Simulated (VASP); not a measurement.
# DyMgF (P4/nmm) in VASP: notebook

The runs below take DyMgF through single point, with PBE.

Everything below comes from runs of VASP 6.6.1. Logs are shortened: lines on timing, memory, paths and dates and some standing lists are left out, and cuts for length are marked.

## Step 1: The cell of the first run

Symmetry: P4/nmm, No. 129, tetragonal system. The conventional cell has a = 3.387 Å, b = 3.387 Å, c = 10.002 Å, α = 90.00°, β = 90.00°, γ = 90.00°. Dy (site symmetry 4mm) has 8 Dy at 3.39 to 3.45 Å and 4 Mg at 3.51 Å and 4 F at 4.13 Å within 4.5 Å. Mg (site symmetry 4mm) has 4 F at 2.08 Å within 2.7 Å. F (site symmetry -4m2) has 4 Mg at 2.08 Å and 4 F at 2.39 Å within 2.7 Å.

## Step 2: Single point, PBE (19.12 Å³/atom)

The input, INCAR:

```
SYSTEM = DyMgF
PREC     = Accurate       ! precision mode
ENCUT    = 600            ! plane-wave cutoff, eV
EDIFF    = 1E-6           ! SCF threshold, eV
ISMEAR   = 0              ! smearing method
SIGMA    = 0.1            ! smearing width, eV
LREAL    = .False.        ! projectors in reciprocal space
LASPH    = .True.         ! aspherical terms in the spheres
NELM     = 200            ! most SCF steps
ALGO     = Normal         ! electronic algorithm
ISIF     = 2              ! what is computed and relaxed
LWAVE    = .False.        ! write WAVECAR
LCHARG   = .True.         ! write CHGCAR
GGA      = PE             ! functional
LELF     = .True.         ! ELF
LVHAR    = .True.       
NBANDS   = 27             ! bands
GGA_COMPAT= .False.      
LMAXMIX  = 6              ! l up to which the mixer works
```

The input, KPOINTS:

```
regular mesh
0
Gamma
  10 10 4
  0 0 0
```

The input, POSCAR:

```
DyMgF
1.0
    3.3867289765      0.0000000000      0.0000000000
    0.0000000000      3.3867289765      0.0000000000
    0.0000000000      0.0000000000     10.0017046982
Dy Mg F
2 2 2
Direct
    0.0000000000      0.5000000000      0.3761866551
    0.5000000000      0.0000000000      0.6238133449
    0.0000000000      0.5000000000      0.8800082175
    0.5000000000      0.0000000000      0.1199917825
    0.0000000000      0.0000000000      0.0000000000
    0.5000000000      0.5000000000      0.0000000000
```

Potentials or basis: VASP PAW PBE potentials, release 64 (Dy_3, Mg, F), 4f in core.

Command:

```bash
$ cat potpaw_PBE.64/Dy_3/POTCAR potpaw_PBE.64/Mg/POTCAR potpaw_PBE.64/F/POTCAR > POTCAR
$ mpirun -np 1 vasp_std > vasp.out
```

OUTCAR:

```text
SYSTEM = DyMgF
   PREC = Accurate
   ENCUT = 600
   EDIFF = 1E-6
   ISMEAR = 0
   LREAL = .False.
   LASPH = .True.
   NELM = 200
   ISIF = 2
   GGA = PE

 ion  position               nearest neighbor table
   1  0.000  0.500  0.376-   2 3.45   2 3.45   2 3.45   2 3.45   4 3.51   4 3.51   4 3.51   4 3.51

   2  0.500  0.000  0.624-   1 3.45   1 3.45   1 3.45   1 3.45   3 3.51   3 3.51   3 3.51   3 3.51

   3  0.000  0.500  0.880-   5 2.08   6 2.08   5 2.08   6 2.08   4 3.39   4 3.39   4 3.39   4 3.39
                             2 3.51   2 3.51   2 3.51   2 3.51
   4  0.500  0.000  0.120-   5 2.08   6 2.08   6 2.08   5 2.08   3 3.39   3 3.39   3 3.39   3 3.39
                             1 3.51   1 3.51   1 3.51   1 3.51
   5  0.000  0.000  0.000-   3 2.08   4 2.08   3 2.08   4 2.08
   6  0.500  0.500  0.000-   3 2.08   4 2.08   4 2.08   3 2.08

  LATTYP: Found a simple tetragonal cell.
 ALAT       =     3.3867289765
 C/A-ratio  =     2.9532049265

  Lattice vectors:

 A1 = (   3.3867289765,   0.0000000000,   0.0000000000)
 A2 = (   0.0000000000,   3.3867289765,   0.0000000000)
 A3 = (   0.0000000000,   0.0000000000,  10.0017046982)

Analysis of symmetry for initial positions (statically):
=====================================================================
 Subroutine PRICEL returns:
 Original cell was already a primitive cell.

 Routine SETGRP: Setting up the symmetry group for a
 simple tetragonal supercell.

 Subroutine GETGRP returns: Found 16 space group operations
 (whereof  8 operations were pure point group operations)
 out of a pool of 16 trial point group operations.

The static configuration has the point symmetry D_2d.
 The point group associated with its full space group is D_4h.

Analysis of symmetry for dynamics (positions and initial velocities):
=====================================================================
 Subroutine PRICEL returns:
 Original cell was already a primitive cell.

 Routine SETGRP: Setting up the symmetry group for a
 simple tetragonal supercell.

 Subroutine GETGRP returns: Found 16 space group operations
 (whereof  8 operations were pure point group operations)
 out of a pool of 16 trial point group operations.

The dynamic configuration has the point symmetry D_2d.
 The point group associated with its full space group is D_4h.

 Subroutine INISYM returns: Found 16 space group operations
 (whereof  8 operations are pure point group operations),
 and found     1 'primitive' translations

----------------------------------------------------------------------------------------

                                     Primitive cell

  volume of cell :     114.7189

  direct lattice vectors                    reciprocal lattice vectors
     3.386728977  0.000000000  0.000000000     0.295270158  0.000000000  0.000000000
     0.000000000  3.386728977  0.000000000     0.000000000  0.295270158  0.000000000
     0.000000000  0.000000000 10.001704698     0.000000000  0.000000000  0.099982956

  length of vectors
     3.386728977  3.386728977 10.001704698     0.295270158  0.295270158  0.099982956

  position of ions in fractional coordinates (direct lattice)
     0.000000000  0.500000000  0.376186655
     0.500000000  0.000000000  0.623813345
     0.000000000  0.500000000  0.880008217
     0.500000000  0.000000000  0.119991783
     0.000000000  0.000000000  0.000000000
     0.500000000  0.500000000  0.000000000

  ion indices of the primitive-cell ions
   primitive index   ion index
                 1           1
                 2           2
                 3           3
                 4           4
                 5           5
                 6           6

----------------------------------------------------------------------------------------

 KPOINTS: regular mesh

Automatic generation of k-mesh.
 Grid dimensions read from file:
 generate k-points for:   10   10    4

 Generating k-lattice:

  Cartesian coordinates                     Fractional coordinates (reciprocal lattice)
     0.029527016  0.000000000  0.000000000     0.100000000  0.000000000  0.000000000
     0.000000000  0.029527016  0.000000000     0.000000000  0.100000000  0.000000000
     0.000000000  0.000000000  0.024995739     0.000000000  0.000000000  0.250000000

  Length of vectors
     0.029527016  0.029527016  0.024995739

  Shift w.r.t. Gamma in fractional coordinates (k-lattice)
     0.000000000  0.000000000  0.000000000

 Subroutine IBZKPT returns following result:
 ===========================================

 Found     63 irreducible k-points:

 Following reciprocal coordinates:
            Coordinates               Weight
  0.000000  0.000000  0.000000      1.000000
  0.100000  0.000000  0.000000      4.000000
  0.200000  0.000000  0.000000      4.000000
  0.300000  0.000000  0.000000      4.000000
  0.400000  0.000000  0.000000      4.000000
  0.500000  0.000000  0.000000      2.000000
[... 16 lines left out ...]
  0.100000  0.000000  0.250000      8.000000
  0.200000  0.000000  0.250000      8.000000
 [... further k-points ...]
   k-points           NKPTS =     63   k-points in BZ     NKDIM =     63   number of bands    NBANDS=     27
   number of dos      NEDOS =    301   number of ions     NIONS =      6
   total plane-waves  NPLWV =  62720
   dimension x,y,z NGX =    28 NGY =   28 NGZ =   80
   dimension x,y,z NGXF=    56 NGYF=   56 NGZF=  160
   ions per type =               2   2   2
   NGX,Y,Z   is equivalent  to a cutoff of  13.74, 13.74, 13.30 a.u.
   NGXF,Y,Z  is equivalent  to a cutoff of  27.49, 27.49, 26.59 a.u.
 SYSTEM =  DyMgF
   PREC   = accura    normal or accurate (medium, high low for compatibility)
   ISTART =      0    job   : 0-new  1-cont  2-samecut
   ICHARG =      2    charge: 1-file 2-atom 10-const
   ISPIN  =      1    spin polarized calculation?
   LNONCOLLINEAR =      F non collinear calculations
   LSORBIT =      F    spin-orbit coupling
   LASPH  =      T    aspherical Exc in radial PAW
   ENCUT  =  600.0 eV  44.10 Ry    6.64 a.u.   6.76  6.76 19.98*2*pi/ulx,y,z
   NELM   =    200;   NELMIN=  2; NELMDL= -5     # of ELM steps
   EDIFF  = 0.1E-05   stopping-criterion for ELM
   LREAL  =      F    real-space projection
   EDIFFG = 0.1E-04   stopping-criterion for IOM
   NSW    =      0    number of steps for IOM
   IBRION =     -1    ionic relax: 0-MD 1-quasi-New 2-CG
   NFREE  =      0    steps in history (QN), initial steepest desc. (CG)
   ISIF   =      2    stress and relaxation
   ISYM   =      2    0-nonsym 1-usesym 2-fastsym
   POTIM  = 0.5000    time-step for ionic-motion
   TEBEG  =    0.0;   TEEND  =   0.0 temperature during run
   PSTRESS=    0.0 pullay stress
   NELECT =      36.0000    total number of electrons
   NUPDOWN=      -1.0000    fix difference up-down
   EMIN   =  10.00;   EMAX   =-10.00  energy-range for DOS
   EFERMI =   0.00;   METHOD = LEGACY
   ISMEAR =     0;   SIGMA  =   0.10  broadening in eV -4-tet -1-fermi 0-gaus
   EFERMI_NEDOS =   21; number of points for ismear=-14 and -15
   IALGO  =     38    algorithm
   IMIX   =      4    mixing-type and parameters
     AMIX     =   0.40;   BMIX     =  1.00
     AMIX_MAG =   1.60;   BMIX_MAG =  1.00
  volume/ion in A,a.u.               =      19.12       129.03
  Fermi-wavevector in a.u.,A,eV,Ry     =   1.112493  2.102307 16.839129  1.237641
  Thomas-Fermi vector in A             =   2.249068
   LORBIT       =      0    0 simple, 1 ext, 2 COOP (PROOUT), +10 PAW based schemes
   GGA     = PE    functional components
   LHFCALC =     F    Hartree Fock is set to
   AEXX    =    0.0000 exact exchange contribution
   IVDW    =     0    specifies the selected vdW correction
   LEPSILON=     F    determine dielectric tensor
   LRPA    =     F    only Hartree local field effects (RPA)
 non-spin polarized calculation
 Gauss-broadening in eV      SIGMA  =   0.10
  energy-cutoff  :      600.00
  volume of cell :      114.72
 maximum number of plane-waves:      3876
 NGX is ok and might be reduce to    28

 number of electron      35.9999985 magnetization

 Free energy of the ion-electron system (eV)
  ---------------------------------------------------
  ext. energy  EPLUGINS =         0.00000000
  ---------------------------------------------------
  free energy    TOTEN  =       -25.17765154 eV

  energy without entropy =      -25.16111912  energy(sigma->0) =      -25.16938533

 E-fermi :   3.5949     XC(G=0):  -9.7185

 val. band max:        3.5918691064   @ k =   0.4000   0.4000   0.5000
 cond. band min:       3.6056877354   @ k =   0.3000   0.2000   0.5000
 fundamental gap:      0.0138186290
 Fermi energy:         3.5949466966

 k-point     1 :       0.0000    0.0000    0.0000
  band No.  band energies     occupation
      1     -22.9749      2.00000
      2     -21.4471      2.00000
      3     -19.7274      2.00000
      4     -19.3151      2.00000
      5     -19.3151      2.00000
      6     -19.2991      2.00000
[... 19 lines left out ...]
     26       8.7391      0.00000
     27       8.9081      0.00000

 k-point     2 :       0.1000    0.0000    0.0000
  band No.  band energies     occupation
      1     -22.9381      2.00000
      2     -21.4846      2.00000
      3     -19.7177      2.00000
      4     -19.4002      2.00000
      5     -19.3068      2.00000
      6     -19.2689      2.00000
[... 19 lines left out ...]
     26       9.0435      0.00000
     27       9.2400      0.00000

 k-point     3 :       0.2000    0.0000    0.0000
  band No.  band energies     occupation
      1     -22.8310      2.00000
      2     -21.5934      2.00000
      3     -19.7015      2.00000
      4     -19.5471      2.00000
      5     -19.3435      2.00000
      6     -19.2841      2.00000
[... 594 lines left out ...]
      1     -22.9381      2.00000
      2     -21.4846      2.00000
      3     -19.7179      2.00000
      4     -19.4001      2.00000
      5     -19.3068      2.00000
      6     -19.2688      2.00000
[... 19 lines left out ...]
     26       8.7985      0.00000
     27       9.0569      0.00000

 k-point    24 :       0.2000    0.0000    0.2500
  band No.  band energies     occupation
      1     -22.8310      2.00000
      2     -21.5934      2.00000
      3     -19.7016      2.00000
      4     -19.5470      2.00000
      5     -19.3435      2.00000
      6     -19.2841      2.00000
[... 19 lines left out ...]
     26       8.5735      0.00000
     27       9.1392      0.00000

 [... further k-points ...]

------------------------ aborting loop because EDIFF is reached ----------------------------------------

  FORCE on cell =-STRESS in cart. coord.  units (eV):
  Direction    XX          YY          ZZ          XY          YZ          ZX
  --------------------------------------------------------------------------------------
  -------------------------------------------------------------------------------------
  Total        3.6637565      3.6637565      3.6824993      0.0000000      0.0000000      0.0000000
  in kB       51.1684506     51.1684506     51.4302145      0.0000000      0.0000000      0.0000000
  external PRESSURE =      51.2557053 kB  Pullay stress =       0.0000000 kB

 VOLUME and BASIS-vectors are now :
 -----------------------------------------------------------------------------
  energy-cutoff  :      600.00
  volume of cell :      114.72
      direct lattice vectors                 reciprocal lattice vectors
     3.386728977  0.000000000  0.000000000     0.295270158  0.000000000  0.000000000
     0.000000000  3.386728977  0.000000000     0.000000000  0.295270158  0.000000000
     0.000000000  0.000000000 10.001704698     0.000000000  0.000000000  0.099982956

 POSITION                                       TOTAL-FORCE (eV/Angst)
 -----------------------------------------------------------------------------------
      0.00000      1.69336      3.76251         0.000000      0.000000     -0.027261
      1.69336      0.00000      6.23920         0.000000      0.000000      0.027261
      0.00000      1.69336      8.80158        -0.000000      0.000000      0.053439
      1.69336      0.00000      1.20012         0.000000      0.000000     -0.053439
      0.00000      0.00000      0.00000         0.000000      0.000000      0.000000
      1.69336      1.69336      0.00000        -0.000000     -0.000000      0.000000
 -----------------------------------------------------------------------------------
    total drift:                                0.000000      0.000000     -0.000000

  FREE ENERGIE OF THE ION-ELECTRON SYSTEM (eV)
  ---------------------------------------------------
  free  energy   TOTEN  =       -25.1776515389 eV

  energy  without entropy=      -25.1611191191  energy(sigma->0) =      -25.16938533
```

Run time: 4.4 min. Hardware: 1 thread of Intel Xeon Platinum 8488C (Sapphire Rapids), shared host; peak memory 0.4 GiB.

What came out:

* Free energy: -25.1777 eV
* Pressure: 5.1 GPa
* Largest force: 0.053 eV/Å
* Band gap on the k mesh: zero (bands 18 and 19 overlap by 0.76 eV)

Forces in eV/Å, atoms in the order of the input:
```
Dy   0.000  0.000 -0.027
Dy   0.000  0.000  0.027
Mg   0.000  0.000  0.053
Mg   0.000  0.000 -0.053
F    0.000  0.000  0.000
F    0.000  0.000  0.000
```

Caveat: the cell stands under pressure; spin-orbit coupling is left out, which moves the levels of the heavy elements; the 4f electrons are frozen in the core, so they carry no moment and show no levels; the run has no spin polarisation.

## Step 3: Single point, PBE (19.75 Å³/atom)

This run uses another cell than the first one, of 19.75 Å³/atom.

The input, INCAR:

```
SYSTEM = DyMgF
PREC = Accurate
ENCUT = 600
EDIFF = 1E-6
ISMEAR = 0
SIGMA = 0.1
LREAL = .False.
LASPH = .True.
NELM = 200
ALGO = Normal
ISIF = 2
LWAVE = .False.
LCHARG = .False.
GGA = PE
NBANDS = 27
GGA_COMPAT = .False.
LMAXMIX = 6
```

The input, KPOINTS:

```
Automatic mesh
0
Gamma
  10 10 4
  0 0 0
```

The input, POSCAR:

```
DyMgF
1.0
    3.4224531347      0.0000000000      0.0000000000
    0.0000000000      3.4224531347      0.0000000000
    0.0000000000      0.0000000000     10.1168743575
Dy Mg F
2 2 2
Direct
    0.0000000000      0.5000000000      0.3766367131
    0.5000000000      0.0000000000      0.6233632869
    0.0000000000      0.5000000000      0.8814079007
    0.5000000000      0.0000000000      0.1185920993
    0.0000000000      0.0000000000      0.0000000000
    0.5000000000      0.5000000000      0.0000000000
```

Potentials or basis: VASP PAW PBE potentials, release 64 (Dy_3, Mg, F), 4f in core.

Command:

```bash
$ cat potpaw_PBE.64/Dy_3/POTCAR potpaw_PBE.64/Mg/POTCAR potpaw_PBE.64/F/POTCAR > POTCAR
$ mpirun -np 1 vasp_std > vasp.out
```

It took 4 min on 1 thread of Intel Xeon Platinum 8488C (Sapphire Rapids), shared host; peak memory 0.4 GiB.

It converged, with:

```yaml
Free_energy: -25.2794 eV
Pressure: 3.1 GPa
Largest_force: 0.047 eV/Å
Band_gap_on_the_k_mesh: zero (bands 18 and 19 overlap by 0.72 eV)
```

Forces on the atoms (eV/Å):
```
Dy   0.000  0.000 -0.031
Dy   0.000  0.000  0.031
Mg   0.000  0.000  0.047
Mg   0.000  0.000 -0.047
F    0.000  0.000  0.000
F    0.000  0.000  0.000
```

Levels at points of the mesh, in eV from the Fermi level:
```
           k point  band 14  band 15  band 16  band 17  band 18  band 19  band 20  band 21  band 22  band 23
(0.00, 0.00, 0.00)    -5.71    -4.80    -3.09    -1.55    -0.60    -0.51     0.88     2.64     2.84     2.84
(0.50, 0.00, 0.00)    -7.21    -1.71    -1.71    -1.05    -1.05     1.13     1.13     1.14     1.14     2.66
(0.50, 0.50, 0.00)    -5.36    -1.52    -1.52    -0.46    -0.46     1.44     1.44     2.15     2.15     2.56
(0.00, 0.00, 0.50)    -5.71    -4.49    -3.71    -1.20    -0.51    -0.49     0.87     2.67     2.83     2.83
(0.50, 0.00, 0.50)    -7.21    -1.82    -1.82    -0.87    -0.87     1.02     1.02     1.14     1.14     2.66
(0.50, 0.50, 0.50)    -5.36    -1.53    -1.53    -0.38    -0.38     1.10     1.10     2.39     2.39     2.97
```

Caveat: the cell stands under pressure; spin-orbit coupling is left out, which moves the levels of the heavy elements; the 4f electrons are frozen in the core, so they carry no moment and show no levels; the run has no spin polarisation. Spin polarisation is off, so any magnetic state and its effect on volume and gap are missing.

[end of part 1 of 2]

The gap in the log of VASP goes by the Fermi energy; the results here count the filled bands.